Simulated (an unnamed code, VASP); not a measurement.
Two plane-wave programs on VGe3

INCAR

```
PREC = Accurate
ENCUT = 500
EDIFF = 1E-6
ISMEAR = 0
SIGMA = 0.1
LREAL = False
LASPH = True
NELM = 200
ALGO = Normal
ISIF = 2
LWAVE = False
LCHARG = False
ISPIN = 2
MAGMOM = 2 0 0 0
LORBIT = 11
LMAXMIX = 4
GGA = PE
NBANDS = 40
GGA_COMPAT = False
```

The input KPOINTS:

```
regular mesh
0
Gamma
  6 6 6
```

Contents of POSCAR:

```
VGe3
1.0
    3.7712088146      0.0000000000      0.0000000000
    0.0000000000      3.7712088146      0.0000000000
    0.0000000000      0.0000000000      3.7712088146
V Ge
1 3
Direct
    0.0000000000      0.0000000000      0.0000000000
    0.0000000000      0.5000000000      0.5000000000
    0.5000000000      0.0000000000      0.5000000000
    0.5000000000      0.5000000000      0.0000000000
```

Input for the unnamed code:

```yaml
crystal:
  lattice:
    - [3.7712088146, 0.0, 0.0]
    - [0.0, 3.7712088146, 0.0]
    - [0.0, 0.0, 3.7712088146]
  atoms:
    - { symbol: V, position: [0.0, 0.0, 0.0], spin: 2.0 }
    - { symbol: Ge, position: [0.0, 0.5, 0.5] }
    - { symbol: Ge, position: [0.5, 0.0, 0.5] }
    - { symbol: Ge, position: [0.5, 0.5, 0.0] }
basis:
  ecutwfc: 420
kpoints:
  mp_grid: { grid: [6, 6, 6] }
hamiltonian:
  xc: pbe
scf:
  occupations: { method: gaussian, width: 0.1 }
  lower_state_search: "off"
output:
  forces: true
  stress: true
  eigenvalues: true
  populations: true
magnetization:
  spin_polarized: true
```

Alike in both runs: task single point; functional PBE; k mesh 6 × 6 × 6; occupations gaussian, width 0.1 eV; collinear spin.

|  | VASP | unnamed code |
| --- | --- | --- |
| version | VASP 6.6.1 | unnamed code |
| potentials or method | VASP PAW PBE potentials, release 64 (V_sv, Ge_d) | scalar-relativistic, plane waves, PAW |
| plane-wave cutoff (eV) | 500 | 420 |
| valence electrons in the cell | 55 | 55 |

```csv
,VASP,unnamed code,unnamed code less VASP
gap on the k mesh at the Fermi level (eV),none,none,-
net moment per atom (μB),0.40,0.40,-0.001
size of the moment on the site where the two differ most (μB),1.52,1.47,-0.055
```

Site moments also hang on the region over which each program counts them. A gap of «none» marks a metal or a gap that the smearing closes. With one functional, cell and mesh, what is left measures potentials, basis and numerics.

How long it took:

|  | unnamed code | VASP |
| --- | --- | --- |
| wall time | 5.1 s | not given |
| run on | 1 thread | 1 core |
| processor | Intel Xeon 6975P-C (Granite Rapids) | virtual AMD Turin |
| launch command | `dft run input.yaml --threads 1 --pin off --max-ram 2560MiB --backend cpu --events-out ev --progress --plain --runs-dir out` | `mpirun -np 1 vasp_std > vasp.out` |

Each time is that of a single run on a shared host, so it is rough. A run may also have computed things that aren't shown. The unnamed code was a development build. These times show the scale of the cost.
